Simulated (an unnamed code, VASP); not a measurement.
C in VASP and in the unnamed code

```
C
1.0
     2.08389   -1.20321    0.00000
     2.08389    1.20321    0.00000
    -1.35092    0.00000    3.43132
C
2
Direct
  0.16664 0.16664 0.99991
  0.83336 0.83336 0.00009
```

Alike in both runs: task single point; functional HSE06; k mesh 8 × 8 × 4; occupations fermi-dirac, width 0.05 eV; no spin polarisation.

|  | VASP | unnamed code |
| --- | --- | --- |
| version | VASP 6.6.1 | unnamed code |
| potentials or method | VASP PAW PBE potentials, release 64 (C) | unnamed-code PAW |
| plane-wave cutoff (eV) | 520 | 420 |
| valence electrons in the cell | 8 | 8 |

The unnamed code gave:

| Quantity | Value |
| --- | --- |
| gap on the k mesh at the Fermi level (eV) | 2.14 |
| least direct gap on the mesh (eV) | 2.14 |
| pressure (GPa) | 17.1 |
| traceless stress, the component that is largest in VASP (GPa) | -14.99 |
| rms of the force components (eV/Å) | 0.004 |

Problem. Estimate VASP's values.

Solution. gap on the k mesh at the Fermi level (eV): 2.14; least direct gap on the mesh (eV): 2.14; pressure (GPa): 17.8; traceless stress, the component that is largest in VASP (GPa): -15.74; rms of the force components (eV/Å): 0.004.

Atom by atom the forces differ by 0.000 eV/Å (rms over components). With one functional, cell and mesh, what is left measures potentials, basis and numerics.

The k mesh is coarse, so the values compare programs but aren't converged.

Cost of the runs:

|  | VASP | unnamed code |
| --- | --- | --- |
| wall time | not given | 8.2 s |
| run on | 1 core | 2 threads |
| processor | virtual AMD Turin | AMD EPYC 7R13 (Zen 3) |
| GPUs | none | 1 NVIDIA H100 GPU |
| launch command | `mpirun -np 1 vasp_std > vasp.out` | not recorded |

Each time is that of a single run on a shared host, so it is rough. A time includes anything else that the run computed. The unnamed code was a development build.
